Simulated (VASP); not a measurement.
# Ca (Fm-3m) in VASP: single point with r2SCAN

Aim: the single point of Ca with r2SCAN.

All numbers are computed with VASP 6.6.1; they aren't measurements. Logs are shortened: lines on timing, memory, paths and dates and some standing lists are left out, and cuts for length are marked.

### Step 1. The cell of the first run

Symmetry: Fm-3m, No. 225, cubic system. Conventional cell: a = 5.706 Å, b = 5.706 Å, c = 5.706 Å, α = 90.00°, β = 90.00°, γ = 90.00°. Within 5.3 Å of Ca (site symmetry m-3m) lie 12 Ca at 4.03 Å.

### Step 2. Single point, r2SCAN

Contents of POSCAR:

```
Ca
1.0
    0.0000000000      2.8528220000      2.8528220000
    2.8528220000      0.0000000000      2.8528220000
    2.8528220000      2.8528220000      0.0000000000
Ca
1
Direct
    0.0000000000      0.0000000000      0.0000000000
```

Contents of INCAR.step1:

```
SYSTEM = Ca
PREC = Accurate ; ENCUT = 550
ISMEAR = 1 ; SIGMA = 0.0218
LREAL = .False. ; LASPH = .True.
NELM = 120 ; NBANDS = 11
GGA = PE ; ALGO = Normal
EDIFF = 1E-5 ; LWAVE = .True.
LCHARG = .False. ; GGA_COMPAT = .False.
```

Contents of INCAR.step2:

```
SYSTEM = Ca
PREC = Accurate ; ENCUT = 550
EDIFF = 1E-6 ; ISMEAR = 1
SIGMA = 0.0218 ; LREAL = .False.
LASPH = .True. ; NELM = 120
ALGO = Normal ; ISIF = 2
LWAVE = .False. ; LCHARG = .True.
METAGGA = R2SCAN ; LMIXTAU = .True.
LELF = .True. ; LVHAR = .True.
NBANDS = 11 ; ISTART = 1
GGA_COMPAT = .False.
```

Contents of KPOINTS:

```
regular mesh
0
Gamma
  8 8 8
  0 0 0
```

Potentials or basis: VASP PAW PBE potentials, release 64 (Ca_sv).

Started as:

```console
cat potpaw_PBE.64/Ca_sv/POTCAR > POTCAR
cp INCAR.step1 INCAR
mpirun -np 1 vasp_std > vasp.out
cp INCAR.step2 INCAR
mpirun -np 1 vasp_std > vasp.out
```

OUTCAR:

```text
SYSTEM = Ca
   PREC = Accurate
   ENCUT = 550
   EDIFF = 1E-6
   ISMEAR = 1
   LREAL = .False.
   LASPH = .True.
   NELM = 120
   ISIF = 2
   METAGGA = R2SCAN
   ISTART = 1

 ion  position               nearest neighbor table
   1  0.000  0.000  0.000-

  LATTYP: Found a face centered cubic cell.
 ALAT       =     5.7056440000

  Lattice vectors:

 A1 = (   0.0000000000,   2.8528220000,   2.8528220000)
 A2 = (   2.8528220000,   0.0000000000,   2.8528220000)
 A3 = (   2.8528220000,   2.8528220000,   0.0000000000)

Analysis of symmetry for initial positions (statically):
=====================================================================
 Subroutine PRICEL returns:
 Original cell was already a primitive cell.

 Routine SETGRP: Setting up the symmetry group for a
 face centered cubic supercell.

 Subroutine GETGRP returns: Found 48 space group operations
 (whereof 48 operations were pure point group operations)
 out of a pool of 48 trial point group operations.

The static configuration has the point symmetry O_h .

Analysis of symmetry for dynamics (positions and initial velocities):
=====================================================================
 Subroutine PRICEL returns:
 Original cell was already a primitive cell.

 Routine SETGRP: Setting up the symmetry group for a
 face centered cubic supercell.

 Subroutine GETGRP returns: Found 48 space group operations
 (whereof 48 operations were pure point group operations)
 out of a pool of 48 trial point group operations.

The dynamic configuration has the point symmetry O_h .

 Subroutine INISYM returns: Found 48 space group operations
 (whereof 48 operations are pure point group operations),
 and found     1 'primitive' translations

----------------------------------------------------------------------------------------

                                     Primitive cell

  volume of cell :      46.4359

  direct lattice vectors                    reciprocal lattice vectors
     0.000000000  2.852822000  2.852822000    -0.175265053  0.175265053  0.175265053
     2.852822000  0.000000000  2.852822000     0.175265053 -0.175265053  0.175265053
     2.852822000  2.852822000  0.000000000     0.175265053  0.175265053 -0.175265053

  length of vectors
     4.034499563  4.034499563  4.034499563     0.303567977  0.303567977  0.303567977

  position of ions in fractional coordinates (direct lattice)
     0.000000000  0.000000000  0.000000000

  ion indices of the primitive-cell ions
   primitive index   ion index
                 1           1

----------------------------------------------------------------------------------------

 KPOINTS: regular mesh

Automatic generation of k-mesh.
 Grid dimensions read from file:
 generate k-points for:    8    8    8

 Generating k-lattice:

  Cartesian coordinates                     Fractional coordinates (reciprocal lattice)
    -0.021908132  0.021908132  0.021908132     0.125000000  0.000000000  0.000000000
     0.021908132 -0.021908132  0.021908132     0.000000000  0.125000000  0.000000000
     0.021908132  0.021908132 -0.021908132     0.000000000  0.000000000  0.125000000

  Length of vectors
     0.037945997  0.037945997  0.037945997

  Shift w.r.t. Gamma in fractional coordinates (k-lattice)
     0.000000000  0.000000000  0.000000000

 Subroutine IBZKPT returns following result:
 ===========================================

 Found     29 irreducible k-points:

 Following reciprocal coordinates:
            Coordinates               Weight
  0.000000  0.000000  0.000000      1.000000
  0.125000  0.000000  0.000000      8.000000
  0.250000  0.000000  0.000000      8.000000
  0.375000  0.000000  0.000000      8.000000
  0.500000  0.000000  0.000000      4.000000
  0.125000  0.125000  0.000000      6.000000
[... 16 lines left out ...]
  0.500000  0.250000  0.125000     48.000000
 -0.375000  0.250000  0.125000     24.000000
 [... further k-points ...]
   k-points           NKPTS =     29   k-points in BZ     NKDIM =     29   number of bands    NBANDS=     11
   number of dos      NEDOS =    301   number of ions     NIONS =      1
   total plane-waves  NPLWV =  32768
   dimension x,y,z NGX =    32 NGY =   32 NGZ =   32
   dimension x,y,z NGXF=    64 NGYF=   64 NGZF=   64
   ions per type =               1
   NGX,Y,Z   is equivalent  to a cutoff of  13.19, 13.19, 13.19 a.u.
   NGXF,Y,Z  is equivalent  to a cutoff of  26.37, 26.37, 26.37 a.u.
 SYSTEM =  Ca
   PREC   = accura    normal or accurate (medium, high low for compatibility)
   ISTART =      1    job   : 0-new  1-cont  2-samecut
   ICHARG =      0    charge: 1-file 2-atom 10-const
   ISPIN  =      1    spin polarized calculation?
   LNONCOLLINEAR =      F non collinear calculations
   LSORBIT =      F    spin-orbit coupling
   LASPH  =      T    aspherical Exc in radial PAW
   ENCUT  =  550.0 eV  40.42 Ry    6.36 a.u.   7.71  7.71  7.71*2*pi/ulx,y,z
   NELM   =    120;   NELMIN=  2; NELMDL=  0     # of ELM steps
   EDIFF  = 0.1E-05   stopping-criterion for ELM
   LREAL  =      F    real-space projection
[... 7 lines left out ...]
   TEBEG  =    0.0;   TEEND  =   0.0 temperature during run
   PSTRESS=    0.0 pullay stress
   NELECT =      10.0000    total number of electrons
   NUPDOWN=      -1.0000    fix difference up-down
   EMIN   =  10.00;   EMAX   =-10.00  energy-range for DOS
   EFERMI =   0.00;   METHOD = LEGACY
   ISMEAR =     1;   SIGMA  =   0.02  broadening in eV -4-tet -1-fermi 0-gaus
   EFERMI_NEDOS =   21; number of points for ismear=-14 and -15
   IALGO  =     38    algorithm
   IMIX   =      4    mixing-type and parameters
     AMIX     =   0.40;   BMIX     =  1.00
     AMIX_MAG =   1.60;   BMIX_MAG =  1.00
  volume/ion in A,a.u.               =      46.44       313.37
  Fermi-wavevector in a.u.,A,eV,Ry     =   0.981274  1.854338 13.101024  0.962898
  Thomas-Fermi vector in A             =   2.112268
   LORBIT       =      0    0 simple, 1 ext, 2 COOP (PROOUT), +10 PAW based schemes
   METAGGA = R2SCAN    functional components
   LHFCALC =     F    Hartree Fock is set to
   AEXX    =    0.0000 exact exchange contribution
   IVDW    =     0    specifies the selected vdW correction
   LEPSILON=     F    determine dielectric tensor
   LRPA    =     F    only Hartree local field effects (RPA)
 non-spin polarized calculation
 Methfessel and Paxton  Order N= 1 SIGMA  =   0.02
  energy-cutoff  :      550.00
  volume of cell :       46.44
 maximum number of plane-waves:      1380
   NGX = 15   NGY = 15   NGZ = 15

 number of electron       9.9999999 magnetization

 Free energy of the ion-electron system (eV)
  ---------------------------------------------------
  ext. energy  EPLUGINS =         0.00000000
  ---------------------------------------------------
  free energy    TOTEN  =        -7.01788314 eV

  energy without entropy =       -7.01798133  energy(sigma->0) =       -7.01791587

 E-fermi :   1.5686     XC(G=0):  -7.9134

 val. band max:        1.5245948777   @ k =  -0.3750   0.3750   0.1250
 cond. band min:       1.5770796076   @ k =  -0.3750   0.5000   0.1250
 fundamental gap:      0.0524847300
 Fermi energy:         1.5686471014

 k-point     1 :       0.0000    0.0000    0.0000
  band No.  band energies     occupation
      1     -42.3781      2.00000
      2     -22.4150      2.00000
      3     -22.4150      2.00000
      4     -22.4150      2.00000
      5      -2.4845      2.00000
      6       4.2034      0.00000
      7       4.2034      0.00000
      8       4.2034      0.00000
      9       5.2206      0.00000
     10       5.2206      0.00000
     11      10.8411      0.00000

 k-point     2 :       0.1250    0.0000    0.0000
  band No.  band energies     occupation
      1     -42.3768      2.00000
      2     -22.4303      2.00000
      3     -22.4171      2.00000
      4     -22.4171      2.00000
      5      -2.2239      2.00000
      6       3.9164      0.00000
      7       4.2884      0.00000
      8       4.2884      0.00000
      9       5.1511      0.00000
     10       5.1511      0.00000
     11      10.8416      0.00000

 k-point     3 :       0.2500    0.0000    0.0000
  band No.  band energies     occupation
      1     -42.3735      2.00000
      2     -22.4668      2.00000
      3     -22.4222      2.00000
      4     -22.4222      2.00000
      5      -1.4758      2.00000
      6       3.2182      0.00000
      7       4.3256      0.00000
      8       4.3256      0.00000
      9       5.2276      0.00000
     10       5.2276      0.00000
     11       8.9525      0.00000

 k-point     4 :       0.3750    0.0000    0.0000
  band No.  band energies     occupation
      1     -42.3703      2.00000
      2     -22.5030      2.00000
      3     -22.4273      2.00000
      4     -22.4273      2.00000
      5      -0.3519      2.00000
      6       2.2642      0.00000
      7       4.1659      0.00000
      8       4.1659      0.00000
      9       5.6274      0.00000
     10       5.6274      0.00000
     11       7.4388      0.00000
[... 239 lines left out ...]
 k-point    22 :       0.3750    0.2500    0.1250
  band No.  band energies     occupation
      1     -42.3711      2.00000
      2     -22.4759      2.00000
      3     -22.4411      2.00000
      4     -22.4286      2.00000
      5      -0.8450      2.00000
      6       3.0256      0.00000
      7       3.8006      0.00000
      8       4.7068      0.00000
      9       4.8501      0.00000
     10       5.7150      0.00000
     11       8.9932      0.00000

 k-point    23 :       0.5000    0.2500    0.1250
  band No.  band energies     occupation
      1     -42.3685      2.00000
      2     -22.4954      2.00000
      3     -22.4524      2.00000
      4     -22.4347      2.00000
      5       0.2186      2.00000
      6       2.4352      0.00000
      7       3.3846      0.00000
      8       4.5516      0.00000
      9       5.3762      0.00000
     10       6.0626      0.00000
     11       7.4160      0.00000

 k-point    24 :      -0.3750    0.2500    0.1250
  band No.  band energies     occupation
      1     -42.3674      2.00000
      2     -22.5038      2.00000
      3     -22.4560      2.00000
      4     -22.4379      2.00000
      5       1.3657      2.00000
      6       1.4687      2.00000
      7       3.3161      0.00000
      8       4.4588      0.00000
      9       5.7099      0.00000
     10       6.1920      0.00000
     11       6.6367      0.00000

 [... further k-points ...]

------------------------ aborting loop because EDIFF is reached ----------------------------------------

  FORCE on cell =-STRESS in cart. coord.  units (eV):
  Direction    XX          YY          ZZ          XY          YZ          ZX
  --------------------------------------------------------------------------------------
  -------------------------------------------------------------------------------------
  Total       -0.3177135     -0.3177135     -0.3177135      0.0000000      0.0000000     -0.0000000
  in kB      -10.9620613    -10.9620613    -10.9620613      0.0000000      0.0000000     -0.0000000
  external PRESSURE =     -10.9620613 kB  Pullay stress =       0.0000000 kB

 VOLUME and BASIS-vectors are now :
 -----------------------------------------------------------------------------
  energy-cutoff  :      550.00
  volume of cell :       46.44
      direct lattice vectors                 reciprocal lattice vectors
     0.000000000  2.852822000  2.852822000    -0.175265053  0.175265053  0.175265053
     2.852822000  0.000000000  2.852822000     0.175265053 -0.175265053  0.175265053
     2.852822000  2.852822000  0.000000000     0.175265053  0.175265053 -0.175265053

 POSITION                                       TOTAL-FORCE (eV/Angst)
 -----------------------------------------------------------------------------------
      0.00000      0.00000      0.00000        -0.000000      0.000000      0.000000
 -----------------------------------------------------------------------------------
    total drift:                                0.000000      0.000000      0.000000

  FREE ENERGIE OF THE ION-ELECTRON SYSTEM (eV)
  ---------------------------------------------------
  free  energy   TOTEN  =        -7.0178831417 eV

  energy  without entropy=       -7.0179813304  energy(sigma->0) =       -7.01791587
```

Run time: 39 s. Hardware: 1 thread of Intel Xeon 8481C, shared host; peak memory 0.18 GiB.

Results:

* Free energy: -7.0179 eV
* Pressure: -1.1 GPa
* Band gap on the k mesh: zero (bands 5 and 6 overlap by 0.65 eV)

Caveat: the PAW data sets were made with another functional, which shifts forces and pressure a little.

The gap in the log of VASP goes by the Fermi energy; the results here count the filled bands.